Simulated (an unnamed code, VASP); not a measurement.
**One calculation of Mo2H3, two programs**

INCAR

```
PREC     = Accurate       # precision mode
ENCUT    = 600            # plane-wave cutoff, eV
EDIFF    = 1E-6           # SCF threshold, eV
ISMEAR   = 0              # smearing method
SIGMA    = 0.1            # smearing width, eV
LREAL    = F              # projectors in reciprocal space
LASPH    = T              # aspherical terms in the spheres
NELM     = 80             # most SCF steps
ALGO     = Normal         # electronic algorithm
ISIF     = 3              # what is computed and relaxed
LWAVE    = F              # write WAVECAR
LCHARG   = F              # write CHGCAR
GGA      = PE             # functional
IBRION   = 2              # ionic algorithm
NSW      = 100            # ionic steps
EDIFFG   = -0.01          # ionic threshold
```

KPOINTS

```
Automatic mesh
0
Gamma
  12 12 12
```

The input POSCAR:

```
Mo2H3
1.0
    2.4220232212      1.3983557587      1.9638958430
   -2.4220232212      1.3983557587      1.9638958430
    0.0000000000     -2.7967115175      1.9638958430
H Mo
3 2
Direct
    0.5000000000      0.2498926664      0.7501073336
    0.7501073336      0.5000000000      0.2498926664
    0.2498926664      0.7501073336      0.5000000000
    0.2446564191      0.2446564191      0.2446564191
    0.7553435809      0.7553435809      0.7553435809
```

Input for the unnamed code:

```yaml
crystal:
  lattice:
    - [2.4220232212, 1.3983557587, 1.963895843]
    - [-2.4220232212, 1.3983557587, 1.963895843]
    - [0.0, -2.7967115175, 1.963895843]
  atoms:
    - { symbol: H, position: [0.5, 0.2498926664, 0.7501073336] }
    - { symbol: H, position: [0.7501073336, 0.5, 0.2498926664] }
    - { symbol: H, position: [0.2498926664, 0.7501073336, 0.5] }
    - { symbol: Mo, position: [0.2446564191, 0.2446564191, 0.2446564191] }
    - { symbol: Mo, position: [0.7553435809, 0.7553435809, 0.7553435809] }
basis:
  ecutwfc: 420
kpoints:
  mp_grid: { grid: [12, 12, 12] }
hamiltonian:
  xc: pbe
scf:
  occupations: { method: gaussian, width: 0.1 }
output:
  forces: true
  stress: true
  eigenvalues: true
  write_density: true
  write_potential: true
  elf: true
  volumetric_format: npy
relax:
  adjacent_minimum: "off"
  f_tol: 0.01
  max_steps: 80
  cell: { stress_tol: 0.05 }
```

Change from the starting cell: species swapped into the Ni3Se2 type (R32, No. 155).

Alike in both runs: task relaxation of cell and atoms; functional PBE; k mesh 12 × 12 × 12; occupations gaussian, width 0.1 eV; no spin polarisation.

```csv
,VASP,unnamed code
version,VASP 6.6.1,unnamed code
potentials or method,"VASP PAW PBE potentials, release 64 (H, Mo_sv)","scalar-relativistic, plane waves, PAW"
plane-wave cutoff (eV),600,420
valence electrons in the cell,31,31
```

```csv
,VASP,unnamed code,unnamed code less VASP
"gap on the k mesh at the Fermi level, each at its own relaxed structure (eV)",none,none,-
relaxed volume (Å³/atom),8.00,7.99,-0.006
relaxed length of the cell vector where the two differ most in proportion (Å),3.420,3.419,-0.0009
```

A gap of «none» marks a metal or a gap that the smearing closes.

Run times:

|  | unnamed code | VASP |
| --- | --- | --- |
| wall time | 82 s | not given |
| run on | 1 thread | 1 core |
| processor | Intel Xeon Platinum 8259CL (Skylake/Cascade Lake) | AMD EPYC 9R45 (Zen 5) |
| launch command | `dft run input.yaml --threads 1 --pin off --max-ram 2560MiB --backend cpu --events-out ev --progress --plain --runs-dir out` | `mpirun -np 1 vasp_std > vasp.out` |

Each time is that of a single run on a host shared with other jobs, which can slow it. The unnamed code's time covers its whole relaxation, of 5 steps. The unnamed code was a development build.
